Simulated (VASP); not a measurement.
# RbCl (Fm-3m) in VASP: further runs

RbCl is run at these levels: LDA; tasks: single point.

Everything below comes from runs of VASP 6.6.1. Logs are shortened: lines on timing, memory, paths and dates and some standing lists are left out, and cuts for length are marked.

## 1. The cell of the first run

The structure is cubic, space group Fm-3m (No. 225). The conventional cell has a = 6.504 Å, b = 6.504 Å, c = 6.504 Å, α = 90.00°, β = 90.00°, γ = 90.00°. Within 4.3 Å of Rb (site symmetry m-3m) lie 6 Cl at 3.25 Å. Cl (site symmetry m-3m) has 6 Rb at 3.25 Å within 4.3 Å.

## 2. Single point, LDA (34.39 Å³/atom)

Input file INCAR:

```
SYSTEM = RbCl
PREC = Accurate
ENCUT = 500
EDIFF = 1E-6
ISMEAR = -1
SIGMA = 0.05
LREAL = .FALSE.
LASPH = .TRUE.
NELM = 120
ALGO = Normal
ISIF = 2
LWAVE = .FALSE.
LCHARG = .FALSE.
GGA = CA
NBANDS = 15
GGA_COMPAT = .FALSE.
```

Input file KPOINTS:

```
Automatic mesh
0
G
  7 7 7
  0 0 0
```

Input file POSCAR:

```
RbCl
1.0
    0.0000000000      3.2520261836      3.2520261836
    3.2520261836      0.0000000000      3.2520261836
    3.2520261836      3.2520261836      0.0000000000
Rb Cl
1 1
Direct
    0.0000000000      0.0000000000      0.0000000000
    0.5000000000      0.5000000000      0.5000000000
```

Potentials or basis: VASP PAW LDA potentials, release 64 (Rb_sv, Cl).

On the command line:

```sh
$ cat potpaw_LDA.64/Rb_sv/POTCAR potpaw_LDA.64/Cl/POTCAR > POTCAR
$ mpirun -np 1 vasp_std > vasp.out
```

OUTCAR:

```text
SYSTEM = RbCl
   PREC = Accurate
   ENCUT = 500
   EDIFF = 1E-6
   ISMEAR = -1
   LREAL = .FALSE.
   LASPH = .TRUE.
   NELM = 120
   ISIF = 2
   GGA = CA

 ion  position               nearest neighbor table
   1  0.000  0.000  0.000-   2 3.25   2 3.25   2 3.25   2 3.25   2 3.25   2 3.25
   2  0.500  0.500  0.500-   1 3.25   1 3.25   1 3.25   1 3.25   1 3.25   1 3.25

  LATTYP: Found a face centered cubic cell.
 ALAT       =     6.5040523672

  Lattice vectors:

 A1 = (   0.0000000000,   3.2520261836,   3.2520261836)
 A2 = (   3.2520261836,   0.0000000000,   3.2520261836)
 A3 = (   3.2520261836,   3.2520261836,   0.0000000000)

Analysis of symmetry for initial positions (statically):
=====================================================================
 Subroutine PRICEL returns:
 Original cell was already a primitive cell.

 Routine SETGRP: Setting up the symmetry group for a
 face centered cubic supercell.

 Subroutine GETGRP returns: Found 48 space group operations
 (whereof 48 operations were pure point group operations)
 out of a pool of 48 trial point group operations.

The static configuration has the point symmetry O_h .

Analysis of symmetry for dynamics (positions and initial velocities):
=====================================================================
 Subroutine PRICEL returns:
 Original cell was already a primitive cell.

 Routine SETGRP: Setting up the symmetry group for a
 face centered cubic supercell.

 Subroutine GETGRP returns: Found 48 space group operations
 (whereof 48 operations were pure point group operations)
 out of a pool of 48 trial point group operations.

The dynamic configuration has the point symmetry O_h .

 Subroutine INISYM returns: Found 48 space group operations
 (whereof 48 operations are pure point group operations),
 and found     1 'primitive' translations

----------------------------------------------------------------------------------------

                                     Primitive cell

  volume of cell :      68.7847

  direct lattice vectors                    reciprocal lattice vectors
     0.000000000  3.252026184  3.252026184    -0.153750300  0.153750300  0.153750300
     3.252026184  0.000000000  3.252026184     0.153750300 -0.153750300  0.153750300
     3.252026184  3.252026184  0.000000000     0.153750300  0.153750300 -0.153750300

  length of vectors
     4.599059534  4.599059534  4.599059534     0.266303331  0.266303331  0.266303331

  position of ions in fractional coordinates (direct lattice)
     0.000000000  0.000000000  0.000000000
     0.500000000  0.500000000  0.500000000

  ion indices of the primitive-cell ions
   primitive index   ion index
                 1           1
                 2           2

----------------------------------------------------------------------------------------

 KPOINTS: Automatic mesh

Automatic generation of k-mesh.
 Grid dimensions read from file:
 generate k-points for:    7    7    7

 Generating k-lattice:

  Cartesian coordinates                     Fractional coordinates (reciprocal lattice)
    -0.021964329  0.021964329  0.021964329     0.142857143  0.000000000  0.000000000
     0.021964329 -0.021964329  0.021964329     0.000000000  0.142857143  0.000000000
     0.021964329  0.021964329 -0.021964329     0.000000000  0.000000000  0.142857143

  Length of vectors
     0.038043333  0.038043333  0.038043333

  Shift w.r.t. Gamma in fractional coordinates (k-lattice)
     0.000000000  0.000000000  0.000000000

 Subroutine IBZKPT returns following result:
 ===========================================

 Found     20 irreducible k-points:

 Following reciprocal coordinates:
            Coordinates               Weight
  0.000000  0.000000  0.000000      1.000000
  0.142857  0.000000  0.000000      8.000000
  0.285714  0.000000  0.000000      8.000000
  0.428571  0.000000  0.000000      8.000000
  0.142857  0.142857  0.000000      6.000000
  0.285714  0.142857  0.000000     24.000000
[... 12 lines left out ...]
 -0.428571  0.428571  0.142857     24.000000
 -0.285714  0.428571  0.142857     24.000000
   k-points           NKPTS =     20   k-points in BZ     NKDIM =     20   number of bands    NBANDS=     15
   number of dos      NEDOS =    301   number of ions     NIONS =      2
   total plane-waves  NPLWV =  46656
   dimension x,y,z NGX =    36 NGY =   36 NGZ =   36
   dimension x,y,z NGXF=    72 NGYF=   72 NGZF=   72
   ions per type =               1   1
   NGX,Y,Z   is equivalent  to a cutoff of  13.01, 13.01, 13.01 a.u.
   NGXF,Y,Z  is equivalent  to a cutoff of  26.03, 26.03, 26.03 a.u.
 SYSTEM =  RbCl
   PREC   = accura    normal or accurate (medium, high low for compatibility)
   ISTART =      0    job   : 0-new  1-cont  2-samecut
   ICHARG =      2    charge: 1-file 2-atom 10-const
   ISPIN  =      1    spin polarized calculation?
   LNONCOLLINEAR =      F non collinear calculations
   LSORBIT =      F    spin-orbit coupling
   LASPH  =      T    aspherical Exc in radial PAW
   ENCUT  =  500.0 eV  36.75 Ry    6.06 a.u.   8.39  8.39  8.39*2*pi/ulx,y,z
   NELM   =    120;   NELMIN=  2; NELMDL= -5     # of ELM steps
   EDIFF  = 0.1E-05   stopping-criterion for ELM
   LREAL  =      F    real-space projection
   EDIFFG = 0.1E-04   stopping-criterion for IOM
   NSW    =      0    number of steps for IOM
   IBRION =     -1    ionic relax: 0-MD 1-quasi-New 2-CG
   NFREE  =      0    steps in history (QN), initial steepest desc. (CG)
   ISIF   =      2    stress and relaxation
   ISYM   =      2    0-nonsym 1-usesym 2-fastsym
   POTIM  = 0.5000    time-step for ionic-motion
   TEBEG  =    0.0;   TEEND  =   0.0 temperature during run
   PSTRESS=    0.0 pullay stress
   NELECT =      16.0000    total number of electrons
   NUPDOWN=      -1.0000    fix difference up-down
   EMIN   =  10.00;   EMAX   =-10.00  energy-range for DOS
   EFERMI =   0.00;   METHOD = LEGACY
   ISMEAR =    -1;   SIGMA  =   0.05  broadening in eV -4-tet -1-fermi 0-gaus
   EFERMI_NEDOS =   21; number of points for ismear=-14 and -15
   IALGO  =     38    algorithm
   IMIX   =      4    mixing-type and parameters
     AMIX     =   0.40;   BMIX     =  1.00
     AMIX_MAG =   1.60;   BMIX_MAG =  1.00
  volume/ion in A,a.u.               =      34.39       232.09
  Fermi-wavevector in a.u.,A,eV,Ry     =   1.006818  1.902609 13.791976  1.013682
  Thomas-Fermi vector in A             =   2.139584
   LORBIT       =      0    0 simple, 1 ext, 2 COOP (PROOUT), +10 PAW based schemes
   GGA     = CA    functional components
   LHFCALC =     F    Hartree Fock is set to
   AEXX    =    0.0000 exact exchange contribution
   IVDW    =     0    specifies the selected vdW correction
   LEPSILON=     F    determine dielectric tensor
   LRPA    =     F    only Hartree local field effects (RPA)
 non-spin polarized calculation
  energy-cutoff  :      500.00
  volume of cell :       68.78
 maximum number of plane-waves:      1807
 NGX is ok and might be reduce to    36
   NGX = 17   NGY = 17   NGZ = 17

 number of electron      16.0000001 magnetization

 Free energy of the ion-electron system (eV)
  ---------------------------------------------------
  ext. energy  EPLUGINS =         0.00000000
  ---------------------------------------------------
  free energy    TOTEN  =        -7.25468383 eV

  energy without entropy =       -7.25468383  energy(sigma->0) =       -7.25468383

 E-fermi :  -0.8421     XC(G=0):  -8.0474

 val. band max:       -2.0073500742   @ k =   0.0000   0.0000   0.0000
 cond. band min:       2.6572701012   @ k =   0.0000   0.0000   0.0000
 fundamental gap:      4.6646201754
 Fermi energy:        -0.8421025969

 k-point     1 :       0.0000    0.0000    0.0000
  band No.  band energies     occupation
      1     -25.7108      2.00000
      2     -13.9428      2.00000
      3      -9.8249      2.00000
      4      -9.8249      2.00000
      5      -9.8249      2.00000
      6      -2.0074      2.00000
      7      -2.0074      2.00000
      8      -2.0074      2.00000
      9       2.6573      0.00000
     10       5.7209      0.00000
     11       5.7209      0.00000
     12       5.7209      0.00000
     13       6.7907      0.00000
     14       6.7907      0.00000
     15       9.6785      0.00000

 k-point     2 :       0.1429    0.0000    0.0000
  band No.  band energies     occupation
      1     -25.7069      2.00000
      2     -13.9579      2.00000
      3      -9.8277      2.00000
      4      -9.8277      2.00000
      5      -9.8182      2.00000
      6      -2.2390      2.00000
      7      -2.0867      2.00000
      8      -2.0867      2.00000
      9       3.1594      0.00000
     10       5.5560      0.00000
     11       5.9885      0.00000
     12       5.9885      0.00000
     13       7.1154      0.00000
     14       7.1154      0.00000
     15      10.5442      0.00000

 k-point     3 :       0.2857    0.0000    0.0000
  band No.  band energies     occupation
      1     -25.6982      2.00000
      2     -13.9916      2.00000
      3      -9.8338      2.00000
      4      -9.8338      2.00000
      5      -9.8034      2.00000
      6      -2.6697      2.00000
      7      -2.2556      2.00000
      8      -2.2556      2.00000
      9       4.3047      0.00000
     10       5.4754      0.00000
     11       6.7500      0.00000
     12       6.7500      0.00000
     13       7.9720      0.00000
     14       7.9720      0.00000
     15      11.3126      0.00000
[... 271 lines left out ...]
 k-point    19 :      -0.4286    0.4286    0.1429
  band No.  band energies     occupation
      1     -25.6854      2.00000
      2     -13.9225      2.00000
      3     -10.0696      2.00000
      4      -9.9799      2.00000
      5      -9.8603      2.00000
      6      -2.4437      2.00000
      7      -2.3042      2.00000
      8      -2.1754      2.00000
      9       4.4179      0.00000
     10       5.9479      0.00000
     11       7.0627      0.00000
     12       8.0978      0.00000
     13       8.5348      0.00000
     14       9.3807      0.00000
     15       9.9469      0.00000

 k-point    20 :      -0.2857    0.4286    0.1429
  band No.  band energies     occupation
      1     -25.6847      2.00000
      2     -13.9347      2.00000
      3     -10.0613      2.00000
      4      -9.9938      2.00000
      5      -9.8187      2.00000
      6      -2.5380      2.00000
      7      -2.2805      2.00000
      8      -2.2724      2.00000
      9       5.0619      0.00000
     10       5.7715      0.00000
     11       7.1921      0.00000
     12       7.3694      0.00000
     13       9.1922      0.00000
     14       9.3707      0.00000
     15      10.4093      0.00000

------------------------ aborting loop because EDIFF is reached ----------------------------------------

  FORCE on cell =-STRESS in cart. coord.  units (eV):
  Direction    XX          YY          ZZ          XY          YZ          ZX
  --------------------------------------------------------------------------------------
  -------------------------------------------------------------------------------------
  Total       -0.4660091     -0.4660091     -0.4660091      0.0000000     -0.0000000      0.0000000
  in kB      -10.8545769    -10.8545769    -10.8545769      0.0000000     -0.0000000      0.0000000
  external PRESSURE =     -10.8545769 kB  Pullay stress =       0.0000000 kB

 VOLUME and BASIS-vectors are now :
 -----------------------------------------------------------------------------
  energy-cutoff  :      500.00
  volume of cell :       68.78
      direct lattice vectors                 reciprocal lattice vectors
     0.000000000  3.252026184  3.252026184    -0.153750300  0.153750300  0.153750300
     3.252026184  0.000000000  3.252026184     0.153750300 -0.153750300  0.153750300
     3.252026184  3.252026184  0.000000000     0.153750300  0.153750300 -0.153750300

 POSITION                                       TOTAL-FORCE (eV/Angst)
 -----------------------------------------------------------------------------------
      0.00000      0.00000      0.00000        -0.000000      0.000000     -0.000000
      3.25203      3.25203      3.25203         0.000000     -0.000000      0.000000
 -----------------------------------------------------------------------------------
    total drift:                                0.000000      0.000000      0.000000

  FREE ENERGIE OF THE ION-ELECTRON SYSTEM (eV)
  ---------------------------------------------------
  free  energy   TOTEN  =        -7.2546838340 eV

  energy  without entropy=       -7.2546838340  energy(sigma->0) =       -7.25468383
```

Run time: 22 s. Hardware: 1 thread of AMD EPYC 7R43 (Zen 3), shared host; peak memory 0.14 GiB.

What came out:

| Quantity | Value |
| --- | --- |
| Free energy | -7.2547 eV |
| Pressure | -1.1 GPa |
| Band gap on the k mesh | 4.66 eV |

Levels at points of the mesh, in eV from the valence-band top:
| k point | band 4 | band 5 | band 6 | band 7 | band 8 | band 9 | band 10 | band 11 | band 12 | band 13 |
| --- | --- | --- | --- | --- | --- | --- | --- | --- | --- | --- |
| (0.00, 0.00, 0.00) | -7.82 | -7.82 | 0.00 | 0.00 | 0.00 | 4.66 | 7.73 | 7.73 | 7.73 | 8.80 |

## 3. Single point, LDA (35.09 Å³/atom)

This run uses another cell than the first one, of 35.09 Å³/atom.

INCAR is that of step 2.

Input file KPOINTS:

```
regular mesh
0
G
  7 7 7
  0 0 0
```

Input file POSCAR:

```
RbCl
1.0
    0.0000000000      3.2740000000      3.2740000000
    3.2740000000      0.0000000000      3.2740000000
    3.2740000000      3.2740000000      0.0000000000
Rb Cl
1 1
Direct
    0.0000000000      0.0000000000      0.0000000000
    0.5000000000      0.5000000000      0.5000000000
```

Potentials or basis: VASP PAW LDA potentials, release 64 (Rb_sv, Cl).

On the command line:

```sh
$ cat potpaw_LDA.64/Rb_sv/POTCAR potpaw_LDA.64/Cl/POTCAR > POTCAR
$ mpirun -np 1 vasp_std > vasp.out
```

It took 21 s on 1 thread of AMD EPYC 7R43 (Zen 3), shared host; peak memory 0.14 GiB.

The run converged. Its results:

| Item | Value |
| --- | --- |
| Free energy | -7.2441 eV |
| Pressure | -1.4 GPa |
| Band gap on the k mesh | 4.60 eV |

Levels at points of the mesh, in eV from the valence-band top:
```csv
k point,band 5,band 6,band 7,band 8,band 9,band 10,band 11,band 12
"(0.00, 0.00, 0.00)",-7.86,0.00,0.00,0.00,4.60,7.72,7.72,7.72
```

Caveat: an odd mesh through Γ misses points on the zone boundary, where band edges can lie.
